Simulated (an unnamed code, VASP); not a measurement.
# One calculation of InC2, two programs

```
In C
1.0
     5.55653    0.00000    0.00000
     0.00000    5.55653    0.00000
     0.00000    0.00000    5.55653
In C
4 8
Direct
  0.00000 0.00000 0.00000
  0.50000 0.00000 0.50000
  0.50000 0.50000 0.00000
  0.00000 0.50000 0.50000
  0.56692 0.93308 0.06692
  0.93308 0.06692 0.56692
  0.06692 0.56692 0.93308
  0.43308 0.43308 0.43308
  0.56692 0.56692 0.56692
  0.93308 0.43308 0.06692
  0.06692 0.93308 0.43308
  0.43308 0.06692 0.93308
```

Alike in both runs: functional PBE; k mesh 4 × 4 × 4; occupations gaussian, width 0.1 eV; no spin polarisation.

The unnamed code relaxed the structure, and its values are those at the end. VASP's run is a single point on that final structure, the one shown.

|  | VASP | unnamed code |
| --- | --- | --- |
| version | VASP 6.6.1 | unnamed code |
| potentials or method | VASP PAW PBE potentials, release 64 (In_d, C) | scalar-relativistic, plane waves, PAW |
| plane-wave cutoff (eV) | 520 | 420 |
| valence electrons in the cell | 84 | 84 |

```csv
,VASP,unnamed code,unnamed code less VASP
gap on the k mesh at the Fermi level (eV),none,none,-
pressure (GPa),0.2,0.0,-0.21
rms of the force components (eV/Å),0.043,0.001,-0.0423
```

A gap of «none» marks a metal or a gap that the smearing closes. The functional is the same, so the differences come from potentials, cutoffs and numerics.

Run times:

|  | unnamed code | VASP |
| --- | --- | --- |
| wall time | 56 s | not given |
| run on | 1 thread | 1 core |
| processor | Arm Neoverse V2 | Intel Xeon 6975P-C (Granite Rapids) |
| launch command | `dft run input.yaml --threads 1 --pin off --max-ram 2560MiB --backend cpu --events-out ev --progress --plain --runs-dir out` | `mpirun -np 1 vasp_std > vasp.out` |

Each run was timed once on a host shared with other jobs, which can slow it. The unnamed code's time covers its whole relaxation, of 11 steps. The unnamed code was a development build.
